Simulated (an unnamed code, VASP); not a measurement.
**HfB2 in VASP and in the unnamed code**

INCAR

```
SYSTEM = HfB2
  ALGO = Normal
  EDIFF = 1E-6
  ENCUT = 500
  GGA = PE
  GGA_COMPAT = .FALSE.
  ISIF = 2
  ISMEAR = -1
  LASPH = .TRUE.
  LCHARG = .FALSE.
  LREAL = .FALSE.
  LWAVE = .FALSE.
  NBANDS = 15
  NELM = 120
  PREC = Accurate
  SIGMA = 0.1
```

Contents of KPOINTS:

```
k-points
0
G
  8 8 8
  0 0 0
```

Contents of POSCAR:

```
HfB2
1.0
    3.1433302003      0.0000000000      0.0000000000
   -1.5716651001      2.7222038059      0.0000000000
    0.0000000000      0.0000000000      3.4726475530
Hf B
1 2
Direct
    0.0000000000      0.0000000000      0.0000000000
    0.3333333333      0.6666666667      0.5000000000
    0.6666666667      0.3333333333      0.5000000000
```

Input for the unnamed code:

```yaml
crystal:
  lattice:
    - [3.143330200253, -6.558905042118e-34, 0.0]
    - [-1.571665100127, 2.722203805902, 0.0]
    - [0.0, 0.0, 3.472647553024]
  atoms:
    - { symbol: Hf, position: [-4.357213763825e-36, -1.952112267807e-36, 0.0] }
    - { symbol: B, position: [0.3333333333333, 0.6666666666667, 0.5] }
    - { symbol: B, position: [0.6666666666667, 0.3333333333333, 0.5] }
basis:
  ecutwfc: 420
  ecutrho_ratio: 4
kpoints:
  mp_grid: { grid: [8, 8, 8] }
hamiltonian:
  xc: pbe
scf:
  occupations: { method: fermi_dirac, width: 0.1 }
output:
  forces: true
  stress: true
  write_density: true
  write_potential: true
  elf: true
  volumetric_format: npy
```

Alike in both runs: task single point; functional PBE; k mesh 8 × 8 × 8; occupations fermi-dirac, width 0.1 eV; no spin polarisation.

|  | VASP | unnamed code |
| --- | --- | --- |
| version | VASP 6.6.1 | unnamed code |
| potentials or method | VASP PAW PBE potentials, release 64 (Hf_pv, B) | scalar-relativistic, plane waves, PAW |
| plane-wave cutoff (eV) | 500 | 420 |
| valence electrons in the cell | 16 | 32 |

|  | VASP | unnamed code | unnamed code less VASP |
| --- | --- | --- | --- |
| gap on the k mesh at the Fermi level (eV) | none | none | - |
| pressure (GPa) | 0.9 | 1.3 | +0.35 |
| traceless stress, the component that is largest in VASP (GPa) | 0.55 | 0.33 | -0.215 |

A gap of «none» marks a metal or a gap that the smearing closes. With one functional, cell and mesh, what is left measures potentials, basis and numerics. VASP's potentials hold 16 valence electrons a cell and the unnamed code's 32, so a difference there can come from the potentials and not from the codes.

Spin-orbit coupling is off throughout.

Run times:

|  | VASP | unnamed code |
| --- | --- | --- |
| wall time | not given | 0.65 s |
| run on | 1 core | 4 threads |
| processor | Intel Xeon (Emerald Rapids) | Arm Neoverse V2 |
| launch command | `mpirun -np 1 vasp_std > vasp.out` | `dft run input.yaml --threads 4 --pin off --max-ram 8192MiB --backend cpu --events-out ev --progress --plain --runs-dir out` |

Each run was timed once on a shared host, so it is rough. A time includes anything else that the run computed. The unnamed code was a development build.
